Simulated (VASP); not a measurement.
# SnS2 in VASP: single point with LDA

Aim: the single point of SnS2 with LDA.

All numbers are computed with VASP 6.6.1; they aren't measurements. Logs are shortened: lines on timing, memory, paths and dates and some standing lists are left out, and cuts for length are marked.

## Step 1: The cell of the first run

The cell holds a slab with vacuum, 3 atoms: a = 3.612 Å, b = 3.612 Å, c = 23.860 Å, α = 90.00°, β = 90.00°, γ = 120.00°.

## Step 2: Single point, LDA

Input file INCAR:

```
PREC = Accurate
ENCUT = 400
EDIFF = 1E-6
ISMEAR = 0
SIGMA = 0.04
LREAL = F
LASPH = T
NELM = 120
ALGO = Normal
ISIF = 2
LWAVE = F
LCHARG = T
LDIPOL = T
IDIPOL = 3
DIPOL = 0.5 0.5 0.379
GGA = CA
LELF = T
LVHAR = T
LVACPOTAV = T
NBANDS = 20
GGA_COMPAT = F
NELMDL = -8
```

Input file KPOINTS:

```
Automatic mesh
0
Gamma
  12 12 1
```

Input file POSCAR:

```
SnS2
1.0
    3.6115443769      0.0000000000      0.0000000000
   -1.8057721885      3.1276891773      0.0000000000
    0.0000000000      0.0000000000     23.8600000000
S Sn
2 1
Direct
    0.3333333333      0.6666666667      0.3172031410
    0.6666666667      0.3333333333      0.4405411559
    0.0000000000      0.0000000000      0.3787662784
```

Potentials or basis: VASP PAW LDA potentials, release 64 (S, Sn_d).

On the command line:

```sh
$ cat potpaw_LDA.64/S/POTCAR potpaw_LDA.64/Sn_d/POTCAR > POTCAR
$ mpirun -np 1 vasp_std > vasp.out
```

OUTCAR:

```text
PREC = Accurate
   ENCUT = 400
   EDIFF = 1E-6
   ISMEAR = 0
   LREAL = F
   LASPH = T
   NELM = 120
   ISIF = 2
   GGA = CA
   NELMDL = -8

 ion  position               nearest neighbor table
   1  0.333  0.667  0.317-   3 2.55   3 2.55   3 2.55
   2  0.667  0.333  0.441-   3 2.55   3 2.55   3 2.55
   3  0.000  0.000  0.379-   1 2.55   1 2.55   1 2.55   2 2.55   2 2.55   2 2.55

  LATTYP: Found a hexagonal cell.
 ALAT       =     3.6115443769
 C/A-ratio  =     6.6065919479

  Lattice vectors:

 A1 = (   3.6115443769,   0.0000000000,   0.0000000000)
 A2 = (  -1.8057721885,   3.1276891773,   0.0000000000)
 A3 = (   0.0000000000,   0.0000000000,  23.8600000000)

Analysis of symmetry for initial positions (statically):
=====================================================================
 Subroutine PRICEL returns:
 Original cell was already a primitive cell.

 Routine SETGRP: Setting up the symmetry group for a
 hexagonal supercell.

 Subroutine GETGRP returns: Found  6 space group operations
 (whereof  6 operations were pure point group operations)
 out of a pool of 24 trial point group operations.

The static configuration has the point symmetry C_3v.

Analysis of symmetry for dynamics (positions and initial velocities):
=====================================================================
 Subroutine PRICEL returns:
 Original cell was already a primitive cell.

 Routine SETGRP: Setting up the symmetry group for a
 hexagonal supercell.

 Subroutine GETGRP returns: Found  6 space group operations
 (whereof  6 operations were pure point group operations)
 out of a pool of 24 trial point group operations.

The dynamic configuration has the point symmetry C_3v.

 Subroutine INISYM returns: Found  6 space group operations
 (whereof  6 operations are pure point group operations),
 and found     1 'primitive' translations

----------------------------------------------------------------------------------------

                                     Primitive cell

  volume of cell :     269.5175

  direct lattice vectors                    reciprocal lattice vectors
     3.611544377  0.000000000  0.000000000     0.276889855  0.159862433  0.000000000
    -1.805772188  3.127689177  0.000000000     0.000000000  0.319724865  0.000000000
     0.000000000  0.000000000 23.860000000     0.000000000  0.000000000  0.041911148

[... 80 lines left out ...]
   LREAL  =      F    real-space projection
   EDIFFG = 0.1E-04   stopping-criterion for IOM
   NSW    =      0    number of steps for IOM
   IBRION =     -1    ionic relax: 0-MD 1-quasi-New 2-CG
   NFREE  =      0    steps in history (QN), initial steepest desc. (CG)
   ISIF   =      2    stress and relaxation
   ISYM   =      2    0-nonsym 1-usesym 2-fastsym
   POTIM  = 0.5000    time-step for ionic-motion
   TEBEG  =    0.0;   TEEND  =   0.0 temperature during run
   PSTRESS=    0.0 pullay stress
   NELECT =      26.0000    total number of electrons
   NUPDOWN=      -1.0000    fix difference up-down
   EMIN   =  10.00;   EMAX   =-10.00  energy-range for DOS
   EFERMI =   0.00;   METHOD = LEGACY
   ISMEAR =     0;   SIGMA  =   0.04  broadening in eV -4-tet -1-fermi 0-gaus
   EFERMI_NEDOS =   21; number of points for ismear=-14 and -15
   IALGO  =     38    algorithm
   IMIX   =      4    mixing-type and parameters
     AMIX     =   0.40;   BMIX     =  1.00
     AMIX_MAG =   1.60;   BMIX_MAG =  1.00
  volume/ion in A,a.u.               =      89.84       606.26
  Fermi-wavevector in a.u.,A,eV,Ry     =   0.750822  1.418848  7.670061  0.563734
  Thomas-Fermi vector in A             =   1.847661
   LORBIT       =      0    0 simple, 1 ext, 2 COOP (PROOUT), +10 PAW based schemes
   GGA     = CA    functional components
   LHFCALC =     F    Hartree Fock is set to
   AEXX    =    0.0000 exact exchange contribution
   IVDW    =     0    specifies the selected vdW correction
   LEPSILON=     F    determine dielectric tensor
   LRPA    =     F    only Hartree local field effects (RPA)
 non-spin polarized calculation
 Gauss-broadening in eV      SIGMA  =   0.04
  energy-cutoff  :      400.00
  volume of cell :      269.52
 maximum number of plane-waves:      4924
 NGX is ok and might be reduce to    24
   NGX = 11   NGY = 11   NGZ = 77

 dipolmoment           0.000000      0.000000     -0.000000 electrons x Angstroem

 number of electron      25.9999992 magnetization

 dipolmoment           0.000000      0.000000      0.000887 electrons x Angstroem

 Free energy of the ion-electron system (eV)
  ---------------------------------------------------
  ext. energy  EPLUGINS =         0.00000000
  ---------------------------------------------------
  free energy    TOTEN  =       -14.94530310 eV

  energy without entropy =      -14.94530310  energy(sigma->0) =      -14.94530310

 E-fermi :  -3.8584     XC(G=0):  -2.8995

 val. band max:       -4.0289614992   @ k =   0.1667   0.0000   0.0000
 cond. band min:      -2.5528326599   @ k =   0.5000   0.0000   0.0000
 fundamental gap:      1.4761288392
 Fermi energy:        -3.8583700798

 k-point     1 :       0.0000    0.0000    0.0000
  band No.  band energies     occupation
      1     -24.7874      2.00000
      2     -24.7874      2.00000
      3     -24.7317      2.00000
      4     -24.7029      2.00000
      5     -24.7029      2.00000
      6     -17.7502      2.00000
[... 426 lines left out ...]
     19       5.1235      0.00000
     20       5.1425      0.00000

------------------------ aborting loop because EDIFF is reached ----------------------------------------

  FORCE on cell =-STRESS in cart. coord.  units (eV):
  Direction    XX          YY          ZZ          XY          YZ          ZX
  --------------------------------------------------------------------------------------
  -------------------------------------------------------------------------------------
  Total        0.0673265      0.0673265     -0.0702520     -0.0000000      0.0000000      0.0000000
  in kB        0.4002299      0.4002299     -0.4176211     -0.0000000      0.0000000      0.0000000
  external PRESSURE =       0.1276129 kB  Pullay stress =       0.0000000 kB

 VOLUME and BASIS-vectors are now :
 -----------------------------------------------------------------------------
  energy-cutoff  :      400.00
  volume of cell :      269.52
      direct lattice vectors                 reciprocal lattice vectors
     3.611544377  0.000000000  0.000000000     0.276889855  0.159862433  0.000000000
    -1.805772188  3.127689177  0.000000000     0.000000000  0.319724865  0.000000000
     0.000000000  0.000000000 23.860000000     0.000000000  0.000000000  0.041911148

 POSITION                                       TOTAL-FORCE (eV/Angst)
 -----------------------------------------------------------------------------------
     -0.00000      2.08513      7.56847         0.000000      0.000000     -0.010302
      1.80577      1.04256     10.51131        -0.000000      0.000000     -0.039915
      0.00000      0.00000      9.03736        -0.000000      0.000000      0.050216
 -----------------------------------------------------------------------------------
    total drift:                                0.000000     -0.000000     -0.000401

  FREE ENERGIE OF THE ION-ELECTRON SYSTEM (eV)
  ---------------------------------------------------
  free  energy   TOTEN  =       -14.9453031031 eV

  energy  without entropy=      -14.9453031031  energy(sigma->0) =      -14.94530310

 vacuum level on the upper side and lower side of the slab         2.849         2.835
```

OSZICAR:

```text
N       E                     dE             d eps       ncg     rms          rms(c)
DAV:   1     0.172227722068E+03    0.17223E+03   -0.10086E+04   896   0.862E+02
DAV:   2     0.510709106166E+01   -0.16712E+03   -0.16254E+03   988   0.219E+02
DAV:   3    -0.149478421009E+02   -0.20055E+02   -0.19977E+02  1012   0.892E+01
DAV:   4    -0.154776450136E+02   -0.52980E+00   -0.52915E+00  1072   0.171E+01
[... 15 lines left out ...]
DAV:  20    -0.149452928404E+02   -0.12740E-04   -0.44499E-07   796   0.405E-03    0.175E-03
DAV:  21    -0.149452974177E+02   -0.45773E-05   -0.58464E-08   860   0.116E-03    0.142E-03
DAV:  22    -0.149453014910E+02   -0.40733E-05   -0.57424E-08   808   0.107E-03    0.103E-03
DAV:  23    -0.149453028778E+02   -0.13868E-05   -0.21959E-08   848   0.528E-04    0.561E-04
DAV:  24    -0.149453031031E+02   -0.22532E-06   -0.38374E-09   760   0.403E-04
   1 F= -.14945303E+02 E0= -.14945303E+02  d E =-.132346E-10
```

stdout:

```text
POSCAR found type information on POSCAR S Sn
 POSCAR found :  2 types and       3 ions
 scaLAPACK will be used
 LDA part: xc-table for (Slater(with rela. corr.)+CA(PZ))
 , standard interpolation
 POSCAR, INCAR and KPOINTS ok, starting setup
 FFT: planning ... GRIDC
 FFT: planning ... GRID_SOFT
 FFT: planning ... GRID
 WAVECAR not read
 entering main loop
 -----------------------------------------------------------------------------
|                                                                             |
|           W    W    AA    RRRRR   N    N  II  N    N   GGGG   !!!           |
|           W    W   A  A   R    R  NN   N  II  NN   N  G    G  !!!           |
|           W    W  A    A  R    R  N N  N  II  N N  N  G       !!!           |
|           W WW W  AAAAAA  RRRRR   N  N N  II  N  N N  G  GGG   !            |
|           WW  WW  A    A  R   R   N   NN  II  N   NN  G    G                |
|           W    W  A    A  R    R  N    N  II  N    N   GGGG   !!!           |
|                                                                             |
|     Did not find any points to average over, which means that no vacuum     |
|     field-free region was found. Please increase the size of  your cell     |
|     in the dimension of the dipole correction to obtain accurate            |
|     workfunction values.                                                    |
|                                                                             |
 -----------------------------------------------------------------------------
```

Run time: 82 s. Hardware: 1 thread of Intel Xeon 8481C, shared host; peak memory 0.26 GiB.

What came out:

* Free energy: -14.9453 eV
* Largest force: 0.050 eV/Å
* Band gap on the k mesh: 1.48 eV (least direct gap 1.76 eV)

Forces in eV/Å, atoms in the order of the input:
```
S    0.000  0.000 -0.010
S    0.000  0.000 -0.040
Sn   0.000  0.000  0.050
```

Caveat: spin-orbit coupling is left out, which moves the levels of the heavy elements.
